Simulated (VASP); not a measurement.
# Pt (P6_3/mmc) in VASP: a series of runs

The runs below take Pt through single point, with LDA.

Everything below comes from runs of VASP 6.6.1. Logs are shortened: lines on timing, memory, paths and dates and some standing lists are left out, and cuts for length are marked.

## Step 1: The cell of the first run

Symmetry: P6_3/mmc, No. 194, hexagonal system. Conventional cell: a = 2.667 Å, b = 2.667 Å, c = 4.605 Å, α = 90.00°, β = 90.00°, γ = 120.00°. Pt (site symmetry -6m2) has 12 Pt at 2.67 to 2.77 Å within 3.5 Å.

This isn't the form of Pt at room conditions, which is fcc.

## Step 2: Single point, LDA, collinear spin (14.19 Å³/atom)

The input, INCAR:

```
SYSTEM = Pt
PREC     = Accurate       ! precision mode
ENCUT    = 570            ! plane-wave cutoff, eV
EDIFF    = 1E-6           ! SCF threshold, eV
ISMEAR   = 0              ! smearing method
SIGMA    = 0.15           ! smearing width, eV
LREAL    = .FALSE.        ! projectors in reciprocal space
LASPH    = .TRUE.         ! aspherical terms in the spheres
NELM     = 200            ! most SCF steps
ALGO     = Normal         ! electronic algorithm
ISIF     = 2              ! what is computed and relaxed
LWAVE    = .FALSE.        ! write WAVECAR
LCHARG   = .FALSE.        ! write CHGCAR
ISPIN    = 2              ! spin polarisation
MAGMOM   = 0.25 0.25      ! initial moments
LORBIT   = 11             ! projections on sites
NUPDOWN  = 0.5            ! fixed moment
LMAXMIX  = 4              ! l up to which the mixer works
GGA      = CA             ! functional
NBANDS   = 29             ! bands
GGA_COMPAT= .FALSE.
```

The input, KPOINTS:

```
Automatic mesh
0
G
  21 21 10
  0 0 0
```

The input, POSCAR:

```
Pt
1.0
    2.6670688980      0.0000000000      0.0000000000
   -1.3335344490      2.3097494193      0.0000000000
    0.0000000000      0.0000000000      4.6053244732
Pt
2
Direct
    0.6666666667      0.3333333333      0.7500000000
    0.3333333333      0.6666666667      0.2500000000
```

Potentials or basis: VASP PAW LDA potentials, release 64 (Pt_sv_GW).

Command:

```sh
cat potpaw_LDA.64/Pt_sv_GW/POTCAR > POTCAR
mpirun -np 1 vasp_std > vasp.out
```

OUTCAR:

```text
SYSTEM = Pt
   PREC = Accurate
   ENCUT = 570
   EDIFF = 1E-6
   ISMEAR = 0
   LREAL = .FALSE.
   LASPH = .TRUE.
   NELM = 200
   ISIF = 2
   ISPIN = 2
   LORBIT = 11
   NUPDOWN = 0.5
   GGA = CA

 ion  position               nearest neighbor table
   1  0.667  0.333  0.750-   2 2.77   2 2.77   2 2.77   2 2.77   2 2.77   2 2.77
   2  0.333  0.667  0.250-   1 2.77   1 2.77   1 2.77   1 2.77   1 2.77   1 2.77

  LATTYP: Found a hexagonal cell.
 ALAT       =     2.6670688980
 C/A-ratio  =     1.7267362222

  Lattice vectors:

 A1 = (   2.6670688980,   0.0000000000,   0.0000000000)
 A2 = (  -1.3335344490,   2.3097494193,   0.0000000000)
 A3 = (   0.0000000000,   0.0000000000,   4.6053244732)

Analysis of symmetry for initial positions (statically):
=====================================================================
 Subroutine PRICEL returns:
 Original cell was already a primitive cell.

 Routine SETGRP: Setting up the symmetry group for a
 hexagonal supercell.

 Subroutine GETGRP returns: Found 24 space group operations
 (whereof 12 operations were pure point group operations)
 out of a pool of 24 trial point group operations.

The static configuration has the point symmetry D_3d.
 The point group associated with its full space group is D_6h.

Analysis of symmetry for dynamics (positions and initial velocities):
=====================================================================
 Subroutine PRICEL returns:
 Original cell was already a primitive cell.

 Routine SETGRP: Setting up the symmetry group for a
 hexagonal supercell.

 Subroutine GETGRP returns: Found 24 space group operations
 (whereof 12 operations were pure point group operations)
 out of a pool of 24 trial point group operations.

The dynamic configuration has the point symmetry D_3d.
 The point group associated with its full space group is D_6h.

Analysis of structural, dynamic, and magnetic symmetry:
=====================================================================
 Subroutine PRICEL returns:
 Original cell was already a primitive cell.

 Routine SETGRP: Setting up the symmetry group for a
 hexagonal supercell.

 Subroutine GETGRP returns: Found 24 space group operations
 (whereof 12 operations were pure point group operations)
 out of a pool of 24 trial point group operations.

The overall configuration has the point symmetry D_3d.
 The point group associated with its full space group is D_6h.

 Subroutine INISYM returns: Found 24 space group operations
 (whereof 12 operations are pure point group operations),
 and found     1 'primitive' translations

----------------------------------------------------------------------------------------

                                     Primitive cell

  volume of cell :      28.3700

  direct lattice vectors                    reciprocal lattice vectors
     2.667068898  0.000000000  0.000000000     0.374943445  0.216473699  0.000000000
    -1.333534449  2.309749419  0.000000000     0.000000000  0.432947398  0.000000000
     0.000000000  0.000000000  4.605324473     0.000000000  0.000000000  0.217139966

  length of vectors
     2.667068898  2.667068898  4.605324473     0.432947398  0.432947398  0.217139966

  position of ions in fractional coordinates (direct lattice)
     0.666666667  0.333333333  0.750000000
     0.333333333  0.666666667  0.250000000

  ion indices of the primitive-cell ions
   primitive index   ion index
                 1           1
                 2           2

----------------------------------------------------------------------------------------

 KPOINTS: Automatic mesh

Automatic generation of k-mesh.
 Grid dimensions read from file:
 generate k-points for:   21   21   10

 Generating k-lattice:

  Cartesian coordinates                     Fractional coordinates (reciprocal lattice)
     0.017854450  0.010308271  0.000000000     0.047619048  0.000000000  0.000000000
     0.000000000  0.020616543  0.000000000     0.000000000  0.047619048  0.000000000
     0.000000000  0.000000000  0.021713997     0.000000000  0.000000000  0.100000000

  Length of vectors
     0.020616543  0.020616543  0.021713997

  Shift w.r.t. Gamma in fractional coordinates (k-lattice)
     0.000000000  0.000000000  0.000000000

 Subroutine IBZKPT returns following result:
 ===========================================

 Found    288 irreducible k-points:

 Following reciprocal coordinates:
            Coordinates               Weight
  0.000000  0.000000  0.000000      1.000000
  0.047619  0.000000  0.000000      6.000000
  0.095238  0.000000  0.000000      6.000000
  0.142857  0.000000  0.000000      6.000000
  0.190476  0.000000  0.000000      6.000000
  0.238095  0.000000  0.000000      6.000000
[... 16 lines left out ...]
  0.142857  0.095238  0.000000     12.000000
  0.190476  0.095238  0.000000     12.000000
 [... further k-points ...]
   k-points           NKPTS =    288   k-points in BZ     NKDIM =    288   number of bands    NBANDS=     29
   number of dos      NEDOS =    301   number of ions     NIONS =      2
   total plane-waves  NPLWV =  20736
   dimension x,y,z NGX =    24 NGY =   24 NGZ =   36
   dimension x,y,z NGXF=    48 NGYF=   48 NGZF=   72
   ions per type =               2
   NGX,Y,Z   is equivalent  to a cutoff of  14.96, 14.96, 13.00 a.u.
   NGXF,Y,Z  is equivalent  to a cutoff of  29.92, 29.92, 25.99 a.u.
 SYSTEM =  Pt
   PREC   = accura    normal or accurate (medium, high low for compatibility)
   ISTART =      0    job   : 0-new  1-cont  2-samecut
   ICHARG =      2    charge: 1-file 2-atom 10-const
   ISPIN  =      2    spin polarized calculation?
   LNONCOLLINEAR =      F non collinear calculations
   LSORBIT =      F    spin-orbit coupling
   LASPH  =      T    aspherical Exc in radial PAW
   ENCUT  =  570.0 eV  41.89 Ry    6.47 a.u.   5.19  5.19  8.97*2*pi/ulx,y,z
   NELM   =    200;   NELMIN=  2; NELMDL= -5     # of ELM steps
   EDIFF  = 0.1E-05   stopping-criterion for ELM
   LREAL  =      F    real-space projection
   EDIFFG = 0.1E-04   stopping-criterion for IOM
   NSW    =      0    number of steps for IOM
   IBRION =     -1    ionic relax: 0-MD 1-quasi-New 2-CG
   NFREE  =      0    steps in history (QN), initial steepest desc. (CG)
   ISIF   =      2    stress and relaxation
   ISYM   =      2    0-nonsym 1-usesym 2-fastsym
   POTIM  = 0.5000    time-step for ionic-motion
   TEBEG  =    0.0;   TEEND  =   0.0 temperature during run
   PSTRESS=    0.0 pullay stress
   NELECT =      36.0000    total number of electrons
   NUPDOWN=       0.5000    fix difference up-down
   EMIN   =  10.00;   EMAX   =-10.00  energy-range for DOS
   EFERMI =   0.00;   METHOD = LEGACY
   ISMEAR =     0;   SIGMA  =   0.15  broadening in eV -4-tet -1-fermi 0-gaus
   EFERMI_NEDOS =   21; number of points for ismear=-14 and -15
   IALGO  =     38    algorithm
   IMIX   =      4    mixing-type and parameters
     AMIX     =   0.40;   BMIX     =  1.00
     AMIX_MAG =   1.60;   BMIX_MAG =  1.00
  volume/ion in A,a.u.               =      14.19        95.73
  Fermi-wavevector in a.u.,A,eV,Ry     =   1.772376  3.349305 42.740213  3.141317
  Thomas-Fermi vector in A             =   2.838781
   LORBIT       =     11    0 simple, 1 ext, 2 COOP (PROOUT), +10 PAW based schemes
   GGA     = CA    functional components
   LHFCALC =     F    Hartree Fock is set to
   AEXX    =    0.0000 exact exchange contribution
   IVDW    =     0    specifies the selected vdW correction
   LEPSILON=     F    determine dielectric tensor
   LRPA    =     F    only Hartree local field effects (RPA)
 spin polarized calculation
 Gauss-broadening in eV      SIGMA  =   0.15
  energy-cutoff  :      570.00
  volume of cell :       28.37
 maximum number of plane-waves:       893
 NGX is ok and might be reduce to    24

 number of electron      35.9999999 magnetization       0.5000000

 Free energy of the ion-electron system (eV)
  ---------------------------------------------------
  ext. energy  EPLUGINS =         0.00000000
  ---------------------------------------------------
  free energy    TOTEN  =       -14.44667611 eV

  energy without entropy =      -14.41171366  energy(sigma->0) =      -14.42919488

 E-fermi :  11.5481     XC(G=0): -14.7678

 val. band max:       11.6900380113   @ k =   0.4286   0.0000   0.4000
 cond. band min:      11.5498698389   @ k =   0.1429   0.0952   0.0000
 fundamental gap:     -0.1401681725
 Fermi energy:        11.7028942081

 spin component 1

 k-point     1 :       0.0000    0.0000    0.0000
  band No.  band energies     occupation
      1     -86.9204      1.00000
      2     -86.8858      1.00000
      3     -41.5300      1.00000
      4     -41.1489      1.00000
      5     -41.1489      1.00000
      6     -41.0876      1.00000
[... 21 lines left out ...]
     28      34.3427      0.00000
     29      35.9364      0.00000

 k-point     2 :       0.0476    0.0000    0.0000
  band No.  band energies     occupation
      1     -86.9191      1.00000
      2     -86.8844      1.00000
      3     -41.5256      1.00000
      4     -41.1607      1.00000
      5     -41.1522      1.00000
      6     -41.1001      1.00000
[... 21 lines left out ...]
     28      34.4518      0.00000
     29      37.0909      0.00000

 k-point     3 :       0.0952    0.0000    0.0000
  band No.  band energies     occupation
      1     -86.9160      1.00000
      2     -86.8822      1.00000
      3     -41.5132      1.00000
      4     -41.1970      1.00000
      5     -41.1627      1.00000
      6     -41.1372      1.00000
[... 638 lines left out ...]
      5     -41.3043      1.00000
      6     -41.2019      1.00000
[... 21 lines left out ...]
     28      34.3126      0.00000
     29      36.6385      0.00000

 k-point    24 :       0.1905    0.0952    0.0000
  band No.  band energies     occupation
      1     -86.8955      1.00000
      2     -86.8694      1.00000
      3     -41.4267      1.00000
      4     -41.4137      1.00000
      5     -41.3746      1.00000
      6     -41.2300      1.00000
[... 21 lines left out ...]
     28      33.7091      0.00000
     29      34.7691      0.00000

 [... further k-points ...]

 spin component 2

 k-point     1 :       0.0000    0.0000    0.0000
  band No.  band energies     occupation
      1     -86.7929      1.00000
      2     -86.7583      1.00000
      3     -41.3786      1.00000
      4     -41.0007      1.00000
      5     -41.0007      1.00000
      6     -40.9393      1.00000
[... 21 lines left out ...]
     28      34.4008      0.00000
     29      35.9776      0.00000

 k-point     2 :       0.0476    0.0000    0.0000
  band No.  band energies     occupation
      1     -86.7916      1.00000
      2     -86.7569      1.00000
      3     -41.3742      1.00000
      4     -41.0125      1.00000
      5     -41.0040      1.00000
      6     -40.9518      1.00000
[... 21 lines left out ...]
     28      34.5100      0.00000
     29      37.1387      0.00000

 k-point     3 :       0.0952    0.0000    0.0000
  band No.  band energies     occupation
      1     -86.7885      1.00000
      2     -86.7547      1.00000
      3     -41.3618      1.00000
      4     -41.0489      1.00000
      5     -41.0146      1.00000
      6     -40.9890      1.00000
[... 638 lines left out ...]
      5     -41.1565      1.00000
      6     -41.0538      1.00000
[... 21 lines left out ...]
     28      34.3823      0.00000
     29      36.8066      0.00000

 k-point    24 :       0.1905    0.0952    0.0000
  band No.  band energies     occupation
      1     -86.7680      1.00000
      2     -86.7418      1.00000
      3     -41.2750      1.00000
      4     -41.2662      1.00000
      5     -41.2270      1.00000
      6     -41.0820      1.00000
[... 21 lines left out ...]
     28      33.7760      0.00000
     29      34.8445      0.00000

 [... further k-points ...]

------------------------ aborting loop because EDIFF is reached ----------------------------------------

  FORCE on cell =-STRESS in cart. coord.  units (eV):
  Direction    XX          YY          ZZ          XY          YZ          ZX
  --------------------------------------------------------------------------------------
  -------------------------------------------------------------------------------------
  Total        3.0683512      3.0683512      2.2952783      0.0000000      0.0000000      0.0000000
  in kB      173.2831432    173.2831432    129.6243531      0.0000000      0.0000000      0.0000000
  external PRESSURE =     158.7302132 kB  Pullay stress =       0.0000000 kB

 VOLUME and BASIS-vectors are now :
 -----------------------------------------------------------------------------
  energy-cutoff  :      570.00
  volume of cell :       28.37
      direct lattice vectors                 reciprocal lattice vectors
     2.667068898  0.000000000  0.000000000     0.374943445  0.216473699  0.000000000
    -1.333534449  2.309749419  0.000000000     0.000000000  0.432947398  0.000000000
     0.000000000  0.000000000  4.605324473     0.000000000  0.000000000  0.217139966

 POSITION                                       TOTAL-FORCE (eV/Angst)
 -----------------------------------------------------------------------------------
      1.33353      0.76992      3.45399         0.000000      0.000000      0.000000
     -0.00000      1.53983      1.15133        -0.000000      0.000000      0.000000
 -----------------------------------------------------------------------------------
    total drift:                               -0.000000      0.000000     -0.000000

  FREE ENERGIE OF THE ION-ELECTRON SYSTEM (eV)
  ---------------------------------------------------
  free  energy   TOTEN  =       -14.4466761068 eV

  energy  without entropy=      -14.4117136573  energy(sigma->0) =      -14.42919488

 total charge

# of ion       s       p       d       f       tot
--------------------------------------------------
    1        4.298   6.104   7.884   0.029  18.315
    2        4.298   6.104   7.884   0.029  18.315
--------------------------------------------------
tot          8.595  12.209  15.767   0.058  36.630

 magnetization (x)

# of ion       s       p       d       f       tot
--------------------------------------------------
    1        0.014   0.001   0.251   0.000   0.267
    2        0.014   0.001   0.251   0.000   0.267
--------------------------------------------------
tot          0.029   0.002   0.502   0.001   0.533
```

Wall time 2.8 min (1 thread of Intel Xeon 6975P-C (Granite Rapids), shared host); peak memory 0.44 GiB.

What came out:

```yaml
Free_energy: -14.4467 eV
Pressure: 15.9 GPa
Net_moment: 0.50 μB per cell
Site_moments: Pt +0.27 μB
```

Caveat: the cell stands under pressure; spin-orbit coupling is left out, which moves the levels of the heavy elements; the total moment is fixed, so each spin has its own Fermi level and the state may be an excited one.

[end of part 1 of 2]
